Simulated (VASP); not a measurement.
# Ga16N16F (a cell with a defect) in VASP: further runs

The runs below take Ga16N16F (a cell with a defect) through single point, with PBE, LDA.

Program: VASP 6.6.1. These are calculated values, not measurements. Logs are shortened: lines on timing, memory, paths and dates and some standing lists are left out, and cuts for length are marked.

## 1. The cell of the first run

The cell holds a defect, 33 atoms: a = 6.437 Å, b = 6.437 Å, c = 10.487 Å, α = 90.00°, β = 90.00°, γ = 120.00°.

## 2. Single point, PBE

INCAR

```
PREC = Accurate
ENCUT = 520
EDIFF = 1E-6
ISMEAR = -1
SIGMA = 0.01
LREAL = Auto
LASPH = True
NELM = 120
ALGO = Normal
ISIF = 2
LWAVE = False
LCHARG = False
GGA = PE
NELECT = 296.0
NBANDS = 170
GGA_COMPAT = False
```

KPOINTS

```
Automatic mesh
0
Gamma
  1 1 1
  0.25 0.25 0.25
```

POSCAR

```
Ga16N16F
1.0
    6.4372426900      0.0000000000      0.0000000000
   -3.2186213500      5.5748157000      0.0000000000
    0.0000000000      0.0000000000     10.4870679900
Ga N F
16 16 1
Direct
    0.3298666408      0.1641996883      0.2501567647
    0.1644387044      0.3336754254      0.5032613506
    0.3439649920      0.1707277964      0.7550112203
    0.1654664263      0.3347264018      0.9951591818
    0.3338547184      0.6658148358      0.2495873968
    0.1647342315      0.8351784616      0.5029689905
    0.3341794256      0.6660681177      0.7498419012
    0.1666996674      0.8333000138      0.9949913560
    0.8349802856      0.1645234658      0.2499513689
    0.6649710513      0.3350313446      0.4969366085
    0.8295960819      0.1705948772      0.7553388619
    0.6656575047      0.3341358890      1.0127279627
    0.8355674659      0.6697008836      0.2500998375
    0.6663163593      0.8355341684      0.5032406584
    0.8295346478      0.6563033106      0.7549836625
    0.6650976891      0.8339714262      0.9951146507
    0.3293289601      0.1665136661      0.4388239882
    0.1666471732      0.3335895032      0.1877546710
    0.3720342347      0.1877936521      0.9377740289
    0.1661584390      0.3308342552      0.6909128468
    0.3323939167      0.6676896960      0.4398626961
    0.1673150678      0.8326784686      0.1881773821
    0.3326956867      0.6672654667      0.9363861290
    0.1661469486      0.8340490969      0.6902867424
    0.8332876861      0.1667922403      0.4387827946
    0.6663158094      0.3333338894      0.1986732614
    0.8125402578      0.1871412538      0.9380312981
    0.6674089870      0.3329026644      0.6811536844
    0.8335426591      0.6706779562      0.4387340679
    0.6661886042      0.8327701309      0.1877344556
    0.8123172938      0.6276300757      0.9376020075
    0.6695798049      0.8344096469      0.6908838588
   -0.0019775227      0.0017501924     -0.0534348591
```

Potentials or basis: VASP PAW PBE potentials, release 64 (Ga_d, N, F).

Command:

```bash
$ cat potpaw_PBE.64/Ga_d/POTCAR potpaw_PBE.64/N/POTCAR potpaw_PBE.64/F/POTCAR > POTCAR
$ mpirun -np 1 vasp_std > vasp.out
```

OUTCAR:

```text
PREC = Accurate
   ENCUT = 520
   EDIFF = 1E-6
   ISMEAR = -1
   LREAL = Auto
   LASPH = True
   NELM = 120
   ISIF = 2
   GGA = PE
   NELECT = 296.0

 ion  position               nearest neighbor table
   1  0.330  0.164  0.250-  26 1.95  22 1.96  18 1.97  17 1.98
   2  0.164  0.334  0.503-  25 1.97  20 1.97  17 1.97  21 1.98
   3  0.344  0.171  0.755-  19 1.92  28 1.96  24 2.00  20 2.00
   4  0.165  0.335  0.995-  33 1.92  23 1.95  18 2.02  27 2.07  19 2.07
   5  0.334  0.666  0.250-  18 1.96  30 1.96  22 1.97  21 2.00
   6  0.165  0.835  0.503-  24 1.96  29 1.97  17 1.97  21 1.98
   7  0.334  0.666  0.750-  23 1.96  20 1.97  32 1.97  24 1.97
   8  0.167  0.833  0.995-  33 1.95  23 1.95  22 2.03  19 2.07  31 2.07
   9  0.835  0.165  0.250-  26 1.96  18 1.96  30 1.96  25 1.98
  10  0.665  0.335  0.497-  28 1.93  17 1.97  29 1.97  25 1.97
  11  0.830  0.171  0.755-  27 1.93  28 1.97  32 1.99  20 1.99
  12  0.666  0.334  0.013-  19 1.82  27 1.82  31 1.82  26 1.95
  13  0.836  0.670  0.250-  26 1.95  22 1.96  30 1.97  29 1.98
  14  0.666  0.836  0.503-  25 1.97  32 1.97  29 1.97  21 1.98
  15  0.830  0.656  0.755-  31 1.92  28 1.96  24 2.00  32 2.00
  16  0.665  0.834  0.995-  33 1.92  23 1.95  30 2.02  27 2.07  31 2.07
  17  0.329  0.167  0.439-   6 1.97  10 1.97   2 1.97   1 1.98
  18  0.167  0.334  0.188-   9 1.96   5 1.96   1 1.97   4 2.02
  19  0.372  0.188  0.938-  12 1.82   3 1.92   4 2.07   8 2.07
  20  0.166  0.331  0.691-   2 1.97   7 1.97  11 1.99   3 2.00
  21  0.332  0.668  0.440-  14 1.98   2 1.98   6 1.98   5 2.00
  22  0.167  0.833  0.188-   1 1.96  13 1.96   5 1.97   8 2.03
[... 8 lines left out ...]
  31  0.812  0.628  0.938-  12 1.82  15 1.92  16 2.07   8 2.07
  32  0.670  0.834  0.691-  14 1.97   7 1.97  11 1.99  15 2.00
  33  0.998  0.002  0.947-  16 1.92   4 1.92   8 1.95

  LATTYP: Found a hexagonal cell.
 ALAT       =     6.4372426900
 C/A-ratio  =     1.6291242221

  Lattice vectors:

 A1 = (   6.4372426900,   0.0000000000,   0.0000000000)
 A2 = (  -3.2186213500,   5.5748157000,   0.0000000000)
 A3 = (   0.0000000000,   0.0000000000,  10.4870679900)

Analysis of symmetry for initial positions (statically):
=====================================================================
 Subroutine PRICEL returns:
 Original cell was already a primitive cell.

 Routine SETGRP: Setting up the symmetry group for a
 hexagonal supercell.

 Subroutine GETGRP returns: Found  1 space group operations
 (whereof  1 operations were pure point group operations)
 out of a pool of 24 trial point group operations.

The static configuration has the point symmetry C_1 .

Analysis of symmetry for dynamics (positions and initial velocities):
=====================================================================
 Subroutine PRICEL returns:
 Original cell was already a primitive cell.

 Routine SETGRP: Setting up the symmetry group for a
 hexagonal supercell.

 Subroutine GETGRP returns: Found  1 space group operations
 (whereof  1 operations were pure point group operations)
 out of a pool of 24 trial point group operations.

The dynamic configuration has the point symmetry C_1 .

 Subroutine INISYM returns: Found  1 space group operations
 (whereof  1 operations are pure point group operations),
 and found     1 'primitive' translations

----------------------------------------------------------------------------------------

                                     Primitive cell

  volume of cell :     376.3436

  direct lattice vectors                    reciprocal lattice vectors
     6.437242690  0.000000000  0.000000000     0.155346015  0.089689064  0.000000000
    -3.218621350  5.574815700  0.000000000     0.000000000  0.179378127  0.000000000
     0.000000000  0.000000000 10.487067990     0.000000000  0.000000000  0.095355537

  length of vectors
     6.437242690  6.437242693 10.487067990     0.179378127  0.179378127  0.095355537

  position of ions in fractional coordinates (direct lattice)
     0.329866641  0.164199688  0.250156765
     0.164438704  0.333675425  0.503261351
     0.343964992  0.170727796  0.755011220
     0.165466426  0.334726402  0.995159182
     0.333854718  0.665814836  0.249587397
     0.164734231  0.835178462  0.502968991
[... 25 lines left out ...]
     0.669579805  0.834409647  0.690883859
     0.998022477  0.001750192  0.946565141

  ion indices of the primitive-cell ions
   primitive index   ion index
                 1           1
                 2           2
                 3           3
                 4           4
                 5           5
                 6           6
[... 25 lines left out ...]
                32          32
                33          33

----------------------------------------------------------------------------------------

 KPOINTS: Automatic mesh

Automatic generation of k-mesh.
 Grid dimensions read from file:
 generate k-points for:    1    1    1

 Generating k-lattice:

  Cartesian coordinates                     Fractional coordinates (reciprocal lattice)
     0.155346015  0.089689064  0.000000000     1.000000000 -0.000000000  0.000000000
     0.000000000  0.179378127  0.000000000     0.000000000  1.000000000  0.000000000
     0.000000000  0.000000000  0.095355537     0.000000000  0.000000000  1.000000000

  Length of vectors
     0.179378127  0.179378127  0.095355537

  Shift w.r.t. Gamma in fractional coordinates (k-lattice)
     0.250000000  0.250000000  0.250000000

 Subroutine IBZKPT returns following result:
 ===========================================

 Found      6 irreducible k-points:

 Following reciprocal coordinates:
            Coordinates               Weight
  0.250000  0.250000  0.250000      2.000000
 -0.250000  0.500000  0.250000      2.000000
  0.500000  0.250000  0.250000      2.000000
 -0.250000 -0.250000  0.250000      2.000000
  0.250000  0.500000  0.250000      2.000000
  0.500000 -0.250000  0.250000      2.000000
   k-points           NKPTS =      6   k-points in BZ     NKDIM =      6   number of bands    NBANDS=    170
   number of dos      NEDOS =    301   number of ions     NIONS =     33
   total plane-waves  NPLWV = 184320
   dimension x,y,z NGX =    48 NGY =   48 NGZ =   80
   dimension x,y,z NGXF=    96 NGYF=   96 NGZF=  160
   ions per type =              16  16   1
   NGX,Y,Z   is equivalent  to a cutoff of  12.40, 12.40, 12.68 a.u.
   NGXF,Y,Z  is equivalent  to a cutoff of  24.79, 24.79, 25.36 a.u.
 SYSTEM =  unknown system
   PREC   = accura    normal or accurate (medium, high low for compatibility)
   ISTART =      0    job   : 0-new  1-cont  2-samecut
   ICHARG =      2    charge: 1-file 2-atom 10-const
   ISPIN  =      1    spin polarized calculation?
   LNONCOLLINEAR =      F non collinear calculations
   LSORBIT =      F    spin-orbit coupling
   LASPH  =      T    aspherical Exc in radial PAW
   ENCUT  =  520.0 eV  38.22 Ry    6.18 a.u.  11.97 11.97 19.50*2*pi/ulx,y,z
   NELM   =    120;   NELMIN=  2; NELMDL= -5     # of ELM steps
   EDIFF  = 0.1E-05   stopping-criterion for ELM
   LREAL  =      T    real-space projection
   EDIFFG = 0.1E-04   stopping-criterion for IOM
   NSW    =      0    number of steps for IOM
   IBRION =     -1    ionic relax: 0-MD 1-quasi-New 2-CG
   NFREE  =      0    steps in history (QN), initial steepest desc. (CG)
   ISIF   =      2    stress and relaxation
   ISYM   =      2    0-nonsym 1-usesym 2-fastsym
   POTIM  = 0.5000    time-step for ionic-motion
   TEBEG  =    0.0;   TEEND  =   0.0 temperature during run
   PSTRESS=    0.0 pullay stress
   NELECT =     296.0000    total number of electrons
   NUPDOWN=      -1.0000    fix difference up-down
   EMIN   =  10.00;   EMAX   =-10.00  energy-range for DOS
   EFERMI =   0.00;   METHOD = LEGACY
   ISMEAR =    -1;   SIGMA  =   0.01  broadening in eV -4-tet -1-fermi 0-gaus
   EFERMI_NEDOS =   21; number of points for ismear=-14 and -15
   IALGO  =     38    algorithm
   IMIX   =      4    mixing-type and parameters
     AMIX     =   0.40;   BMIX     =  1.00
     AMIX_MAG =   1.60;   BMIX_MAG =  1.00
  volume/ion in A,a.u.               =      11.40        76.96
  Fermi-wavevector in a.u.,A,eV,Ry     =   1.511160  2.855679 31.070344  2.283606
  Thomas-Fermi vector in A             =   2.621254
   LORBIT       =      0    0 simple, 1 ext, 2 COOP (PROOUT), +10 PAW based schemes
   GGA     = PE    functional components
   LHFCALC =     F    Hartree Fock is set to
   AEXX    =    0.0000 exact exchange contribution
   IVDW    =     0    specifies the selected vdW correction
   LEPSILON=     F    determine dielectric tensor
   LRPA    =     F    only Hartree local field effects (RPA)
 non-spin polarized calculation
  energy-cutoff  :      520.00
  volume of cell :      376.34
 maximum number of plane-waves:     10144
   NGX = 23   NGY = 23   NGZ = 39

 number of electron     295.9999930 magnetization

 Free energy of the ion-electron system (eV)
  ---------------------------------------------------
  ext. energy  EPLUGINS =         0.00000000
  ---------------------------------------------------
  free energy    TOTEN  =      -190.67993538 eV

  energy without entropy =     -190.67993538  energy(sigma->0) =     -190.67993538

 E-fermi :   6.7358     XC(G=0): -11.6759

 val. band max:        6.4077909661   @ k =  -0.2500  -0.2500   0.2500
 cond. band min:       9.0424169418   @ k =   0.5000   0.2500   0.2500
 fundamental gap:      2.6346259757
 Fermi energy:         6.7358302840

 k-point     1 :       0.2500    0.2500    0.2500
  band No.  band energies     occupation
      1     -18.6091      2.00000
      2     -10.3616      2.00000
      3     -10.1245      2.00000
      4     -10.0974      2.00000
      5     -10.0733      2.00000
      6      -9.9584      2.00000
[... 152 lines left out ...]
    159      11.1256      0.00000
    160      11.1925      0.00000
[... 813 lines left out ...]
    159      11.1201      0.00000
    160      11.1902      0.00000
 [bands above 160 left out]

------------------------ aborting loop because EDIFF is reached ----------------------------------------

  FORCE on cell =-STRESS in cart. coord.  units (eV):
  Direction    XX          YY          ZZ          XY          YZ          ZX
  --------------------------------------------------------------------------------------
  -------------------------------------------------------------------------------------
  Total       29.4205917     29.3065924     14.0176157     -0.1112777      0.0765777     -0.0963562
  in kB      125.2499338    124.7646137     59.6760751     -0.4737337      0.3260081     -0.4102096
  external PRESSURE =     103.2302075 kB  Pullay stress =       0.0000000 kB

 VOLUME and BASIS-vectors are now :
 -----------------------------------------------------------------------------
  energy-cutoff  :      520.00
  volume of cell :      376.34
      direct lattice vectors                 reciprocal lattice vectors
     6.437242690  0.000000000  0.000000000     0.155346015  0.089689064  0.000000000
    -3.218621350  5.574815700  0.000000000     0.000000000  0.179378127  0.000000000
     0.000000000  0.000000000 10.487067990     0.000000000  0.000000000  0.095355537

 POSITION                                       TOTAL-FORCE (eV/Angst)
 -----------------------------------------------------------------------------------
      1.59493      0.91538      2.62341        -0.056498      0.047904     -0.014814
     -0.01544      1.86018      5.27774         0.048627     -0.028854      0.005978
      1.66468      0.95178      7.91785        -0.059347      0.027763      0.018507
     -0.01221      1.86604     10.43630         0.054838      0.142541      0.024482
      0.00610      3.71179      2.61744        -0.049974      0.035690     -0.002160
     -1.62769      4.65597      5.27467         0.056882     -0.026972     -0.000577
[... 25 lines left out ...]
      1.62460      4.65168      7.24535         0.005156     -0.027923     -0.031591
      6.41888      0.00976      9.92669         0.355119     -0.213276     -0.061492
 -----------------------------------------------------------------------------------
    total drift:                                0.000955     -0.002167     -0.010918

  FREE ENERGIE OF THE ION-ELECTRON SYSTEM (eV)
  ---------------------------------------------------
  free  energy   TOTEN  =      -190.6799353760 eV

  energy  without entropy=     -190.6799353760  energy(sigma->0) =     -190.67993538
```

It took 20 min on 1 thread of AMD EPYC 7R13 (Zen 3), shared host; peak memory 0.54 GiB.

What came out:

```
Free energy   : -190.6799 eV
Largest force : 0.419 eV/Å
```

Forces in eV/Å, atoms in the order of the input:
```
Ga  -0.056  0.048 -0.015
Ga   0.049 -0.029  0.006
Ga  -0.059  0.028  0.019
Ga   0.055  0.143  0.024
Ga  -0.050  0.036 -0.002
Ga   0.057 -0.027 -0.001
Ga  -0.045  0.030 -0.003
Ga  -0.042  0.025 -0.001
Ga  -0.045  0.028  0.009
Ga   0.071 -0.039  0.006
Ga  -0.072  0.051  0.003
Ga   0.012 -0.008 -0.086
Ga  -0.059  0.035 -0.012
Ga   0.054 -0.021  0.004
Ga  -0.057  0.037  0.008
Ga  -0.094 -0.108  0.028
N    0.001  0.007 -0.001
N    0.024 -0.008  0.034
N    0.004 -0.082  0.030
N    0.003 -0.005 -0.034
N   -0.013  0.002  0.000
N    0.004 -0.014 -0.041
N    0.009 -0.010  0.005
N    0.005  0.000  0.048
N    0.002 -0.008 -0.010
N    0.034 -0.021 -0.004
N   -0.210  0.118 -0.008
N   -0.002 -0.003 -0.007
N   -0.012 -0.008  0.010
N    0.005 -0.006  0.032
N    0.070  0.051  0.050
N    0.005 -0.028 -0.032
F    0.355 -0.213 -0.061
```

Caveat: the k points lie up to 0.56 Å⁻¹ apart; the cell carries a net charge on a neutralising background, which shifts energy and pressure; the cell is charged against a uniform background, so pressure and absolute levels hang on convention.

(Continued in part 2 of 3.)
